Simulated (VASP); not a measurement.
# C (P6_3/mmc) in VASP: further runs

The runs below take C through single point, relaxation of cell and atoms, with PBE+D3(BJ).

All numbers are computed with VASP 6.6.1; they aren't measurements. Logs are shortened: lines on timing, memory, paths and dates and some standing lists are left out, and cuts for length are marked.

## 1. The cell of the first run

It takes space group P6_3/mmc (No. 194, hexagonal). The conventional cell has a = 2.465 Å, b = 2.465 Å, c = 6.737 Å, α = 90.00°, β = 90.00°, γ = 120.00°. C (site symmetry -6m2) has 3 C at 1.42 Å within 1.9 Å. C (site symmetry -6m2) has 3 C at 1.42 Å within 1.9 Å.

## 2. Single point, PBE+D3(BJ)

INCAR

```
SYSTEM = C
  PREC = Accurate
  ENCUT = 520
  EDIFF = 1E-6
  ISMEAR = -1
  SIGMA = 0.15
  LREAL = .FALSE.
  LASPH = .TRUE.
  NELM = 60
  ALGO = Normal
  ISIF = 2
  LWAVE = .FALSE.
  LCHARG = .FALSE.
  GGA = PE
  IVDW = 12
  NBANDS = 16
```

KPOINTS

```
Automatic mesh
0
G
  24 24 6
  0 0 0
```

POSCAR

```
C
1.0
    2.4649668013      0.0000000000      0.0000000000
   -1.2324834006      2.1347238695      0.0000000000
    0.0000000000      0.0000000000      6.7373590801
C
4
Direct
    0.0000000000      0.0000000000      0.7500000000
    0.0000000000      0.0000000000      0.2500000000
    0.3333333333      0.6666666667      0.7500000000
    0.6666666667      0.3333333333      0.2500000000
```

Potentials or basis: VASP PAW PBE potentials, release 64 (C).

On the command line:

```console
cat potpaw_PBE.64/C/POTCAR > POTCAR
mpirun -np 1 vasp_std > vasp.out
```

OUTCAR:

```text
SYSTEM = C
   PREC = Accurate
   ENCUT = 520
   EDIFF = 1E-6
   ISMEAR = -1
   LREAL = .FALSE.
   LASPH = .TRUE.
   NELM = 60
   ISIF = 2
   GGA = PE
   IVDW = 12
 IVDW          = 12

 ion  position               nearest neighbor table
   1  0.000  0.000  0.750-   3 1.42   3 1.42   3 1.42
   2  0.000  0.000  0.250-   4 1.42   4 1.42   4 1.42
   3  0.333  0.667  0.750-   1 1.42   1 1.42   1 1.42
   4  0.667  0.333  0.250-   2 1.42   2 1.42   2 1.42

  LATTYP: Found a hexagonal cell.
 ALAT       =     2.4649668013
 C/A-ratio  =     2.7332453632

  Lattice vectors:

 A1 = (   2.4649668013,   0.0000000000,   0.0000000000)
 A2 = (  -1.2324834006,   2.1347238695,   0.0000000000)
 A3 = (   0.0000000000,   0.0000000000,   6.7373590801)

Analysis of symmetry for initial positions (statically):
=====================================================================
 Subroutine PRICEL returns:
 Original cell was already a primitive cell.

 Routine SETGRP: Setting up the symmetry group for a
 hexagonal supercell.

 Subroutine GETGRP returns: Found 24 space group operations
 (whereof 12 operations were pure point group operations)
 out of a pool of 24 trial point group operations.

The static configuration has the point symmetry D_3d.
 The point group associated with its full space group is D_6h.

Analysis of symmetry for dynamics (positions and initial velocities):
=====================================================================
 Subroutine PRICEL returns:
 Original cell was already a primitive cell.

 Routine SETGRP: Setting up the symmetry group for a
 hexagonal supercell.

 Subroutine GETGRP returns: Found 24 space group operations
 (whereof 12 operations were pure point group operations)
 out of a pool of 24 trial point group operations.

The dynamic configuration has the point symmetry D_3d.
 The point group associated with its full space group is D_6h.

 Subroutine INISYM returns: Found 24 space group operations
 (whereof 12 operations are pure point group operations),
 and found     1 'primitive' translations

----------------------------------------------------------------------------------------

                                     Primitive cell

  volume of cell :      35.4521

  direct lattice vectors                    reciprocal lattice vectors
[... 91 lines left out ...]
   EDIFF  = 0.1E-05   stopping-criterion for ELM
   LREAL  =      F    real-space projection
   EDIFFG = 0.1E-04   stopping-criterion for IOM
   NSW    =      0    number of steps for IOM
   IBRION =     -1    ionic relax: 0-MD 1-quasi-New 2-CG
   NFREE  =      0    steps in history (QN), initial steepest desc. (CG)
   ISIF   =      2    stress and relaxation
   ISYM   =      2    0-nonsym 1-usesym 2-fastsym
   POTIM  = 0.5000    time-step for ionic-motion
   TEBEG  =    0.0;   TEEND  =   0.0 temperature during run
   PSTRESS=    0.0 pullay stress
   NELECT =      16.0000    total number of electrons
   NUPDOWN=      -1.0000    fix difference up-down
   EMIN   =  10.00;   EMAX   =-10.00  energy-range for DOS
   EFERMI =   0.00;   METHOD = LEGACY
   ISMEAR =    -1;   SIGMA  =   0.15  broadening in eV -4-tet -1-fermi 0-gaus
   EFERMI_NEDOS =   21; number of points for ismear=-14 and -15
   IALGO  =     38    algorithm
   IMIX   =      4    mixing-type and parameters
     AMIX     =   0.40;   BMIX     =  1.00
     AMIX_MAG =   1.60;   BMIX_MAG =  1.00
  volume/ion in A,a.u.               =       8.86        59.81
  Fermi-wavevector in a.u.,A,eV,Ry     =   1.255743  2.373010 21.454888  1.576890
  Thomas-Fermi vector in A             =   2.389485
   LORBIT       =      0    0 simple, 1 ext, 2 COOP (PROOUT), +10 PAW based schemes
   GGA     = PE    functional components
   LHFCALC =     F    Hartree Fock is set to
   AEXX    =    0.0000 exact exchange contribution
   IVDW    =    12    specifies the selected vdW correction
   LEPSILON=     F    determine dielectric tensor
   LRPA    =     F    only Hartree local field effects (RPA)
 non-spin polarized calculation
  energy-cutoff  :      520.00
  volume of cell :       35.45
 maximum number of plane-waves:       979
   NGX =  9   NGY =  9   NGZ = 25

 number of electron      15.9999994 magnetization

 Free energy of the ion-electron system (eV)
  ---------------------------------------------------
  ext. energy  EPLUGINS =         0.00000000
  ---------------------------------------------------
  free energy    TOTEN  =       -36.84978941 eV

  energy without entropy =      -36.84506878  energy(sigma->0) =      -36.84742910

 E-fermi :   4.6591     XC(G=0): -10.2956

 val. band max:        4.6544951450   @ k =   0.3333   0.3333   0.5000
 cond. band min:       4.9733253166   @ k =   0.3333   0.3333   0.3333
 fundamental gap:      0.3188301716
 Fermi energy:         4.6591457329

 k-point     1 :       0.0000    0.0000    0.0000
  band No.  band energies     occupation
      1     -15.0057      2.00000
      2     -14.7148      2.00000
      3      -3.8541      2.00000
      4      -1.9274      2.00000
      5       1.6247      2.00000
      6       1.6247      2.00000
[... 433 lines left out ...]
      3      -8.4293      2.00000
      4      -8.2954      2.00000
      5      -1.9034      2.00000
      6      -1.8467      2.00000
[... 8 lines left out ...]
     15      18.6938      0.00000
     16      19.7094      0.00000

 [... further k-points ...]

------------------------ aborting loop because EDIFF is reached ----------------------------------------

 Edisp (eV)   -0.62233

 E8    (eV) :    -0.1763

  FORCE on cell =-STRESS in cart. coord.  units (eV):
  Direction    XX          YY          ZZ          XY          YZ          ZX
  --------------------------------------------------------------------------------------
  -------------------------------------------------------------------------------------
  Total       0.15785     0.15785    -0.01907     0.00000    -0.00000    -0.00000
  in kB       7.13371     7.13371    -0.86161     0.00000    -0.00000    -0.00000
  external pressure =        4.47 kB  Pullay stress =        0.00 kB

 VOLUME and BASIS-vectors are now :
 -----------------------------------------------------------------------------
  energy-cutoff  :      520.00
  volume of cell :       35.45
      direct lattice vectors                 reciprocal lattice vectors
     2.464966801  0.000000000  0.000000000     0.405684977  0.234222331  0.000000000
    -1.232483401  2.134723870  0.000000000     0.000000000  0.468444661  0.000000000
     0.000000000  0.000000000  6.737359080     0.000000000  0.000000000  0.148426110

 POSITION                                       TOTAL-FORCE (eV/Angst)
 -----------------------------------------------------------------------------------
      0.00000      0.00000      5.05302        -0.000000      0.000000      0.000000
      0.00000      0.00000      1.68434         0.000000     -0.000000      0.000000
     -0.00000      1.42315      5.05302         0.000000      0.000000     -0.000000
      1.23248      0.71157      1.68434        -0.000000     -0.000000     -0.000000
 -----------------------------------------------------------------------------------
    total drift:                               -0.000000      0.000000      0.000000

  FREE ENERGIE OF THE ION-ELECTRON SYSTEM (eV)
  ---------------------------------------------------
  free  energy   TOTEN  =       -37.4721168209 eV

  energy  without entropy=      -37.4673961877  energy(sigma->0) =      -37.46975650
```

stdout:

```text
POSCAR found type information on POSCAR C
 POSCAR found :  1 types and       4 ions
 scaLAPACK will be used
 LDA part: xc-table for (Slater+PW92), standard interpolation
 POSCAR, INCAR and KPOINTS ok, starting setup
 FFT: planning ... GRIDC
 FFT: planning ... GRID_SOFT
 FFT: planning ... GRID
 WAVECAR not read
 entering main loop
```

Run time: 75 s. Hardware: 1 thread of Intel Xeon Platinum 8488C (Sapphire Rapids), shared host; peak memory 0.22 GiB.

Results:

```yaml
Free_energy: -37.4721 eV
Pressure: 0.4 GPa
Band_gap_on_the_k_mesh: zero (bands 8 and 9 overlap by 0.02 eV)
Dispersion_energy_per_atom: -0.156 eV
```

Stress tensor (GPa, compression positive):
```
 0.71  0.00  0.00
 0.00  0.71  0.00
 0.00  0.00 -0.09
```

## 3. Relaxation of cell and atoms, PBE+D3(BJ)

INCAR

```
SYSTEM = C
ALGO = Normal ; EDIFF = 1E-6
EDIFFG = -0.001 ; ENCUT = 600
GGA = PE ; IBRION = 2
ISIF = 3 ; ISMEAR = -1
IVDW = 12 ; LASPH = .TRUE.
LCHARG = .FALSE. ; LREAL = .FALSE.
LWAVE = .FALSE. ; NELM = 100
NSW = 80 ; PREC = Accurate
SIGMA = 0.15
```

KPOINTS

```
k-points
0
G
  24 24 6
  0 0 0
```

POSCAR

```
C
1.0
    2.4649434841      0.0000000000      0.0000000000
   -1.2324717420      2.1347036761      0.0000000000
    0.0000000000      0.0000000000      6.7343658224
C
4
Direct
    0.0000000000      0.0000000000      0.7500000000
    0.0000000000      0.0000000000      0.2500000000
    0.3333333333      0.6666666667      0.7500000000
    0.6666666667      0.3333333333      0.2500000000
```

Potentials or basis: VASP PAW PBE potentials, release 64 (C).

On the command line:

```console
cat potpaw_PBE.64/C/POTCAR > POTCAR
mpirun -np 1 vasp_std > vasp.out
```

Run time: 5.2 min. Hardware: 1 thread of Intel Xeon Platinum 8488C (Sapphire Rapids), shared host; peak memory 0.25 GiB.

Results (log left out):

| Property | Result |
| --- | --- |
| Free energy | -37.4819 eV |
| Relaxed volume | 8.78 Å³/atom |
| Relaxed cell | a = 2.465 Å, b = 2.465 Å, c = 6.674 Å, α = 90.00°, β = 90.00°, γ = 120.00° |
| Space group after relaxing (to 0.1 Å) | P6_3/mmc (No. 194) |
| Energy gained by relaxing | 0.1 meV/atom |
| Ionic steps | 12 |
| Pressure after relaxing | 0.0 GPa |
| Band gap on the k mesh | zero (bands 8 and 9 overlap by 0.03 eV) |
| Dispersion energy per atom | -0.157 eV |

Step by step:
| step | energy change (eV) | largest force (eV/Å) | pressure (GPa) | volume (Å³) |
| --- | --- | --- | --- | --- |
| 1 | 0.0000 | 0.0000 | 0.04 | 35.44 |
| 2 | 0.0000 | 0.0000 | -0.43 | 35.45 |
| 3 | 0.0000 | 0.0000 | -0.21 | 35.44 |
| 4 | -0.0001 | 0.0000 | -0.17 | 35.41 |
| 5 | -0.0002 | 0.0000 | -0.09 | 35.32 |
| 6 | -0.0003 | 0.0000 | 0.05 | 35.14 |
| 7 | -0.0003 | 0.0000 | 0.13 | 35.10 |
| 8 | -0.0003 | 0.0000 | 0.06 | 35.13 |
| 9 | -0.0003 | 0.0000 | 0.09 | 35.12 |
| 10 | -0.0002 | 0.0000 | -0.42 | 35.17 |
| 11 | -0.0003 | 0.0000 | 0.00 | 35.13 |
| 12 | -0.0003 | 0.0000 | 0.00 | 35.13 |

Final structure:
```
C
1.0
     2.46526    0.00000    0.00000
    -1.23263    2.13498    0.00000
     0.00000    0.00000    6.67429
C
4
Direct
  0.00000 0.00000 0.75000
  0.00000 0.00000 0.25000
  0.33333 0.66667 0.75000
  0.66667 0.33333 0.25000
```

Levels at points of the mesh, in eV from the Fermi level:
```tsv
k point	band 4	band 5	band 6	band 7	band 8	band 9	band 10	band 11	band 12
(0.00, 0.00, 0.00)	-6.53	-3.03	-3.03	-3.02	-3.02	4.32	8.30	8.30	8.36
(0.50, 0.00, 0.00)	-13.18	-6.43	-6.38	-2.80	-2.09	1.50	2.18	7.18	7.59
(0.00, 0.00, 0.50)	-7.64	-3.03	-3.03	-3.03	-3.03	7.00	7.00	8.33	8.33
(0.50, 0.00, 0.50)	-13.23	-6.41	-6.41	-2.37	-2.37	1.64	1.64	7.38	7.38
```

The gap in the log of VASP goes by the Fermi energy; the results here count the filled bands.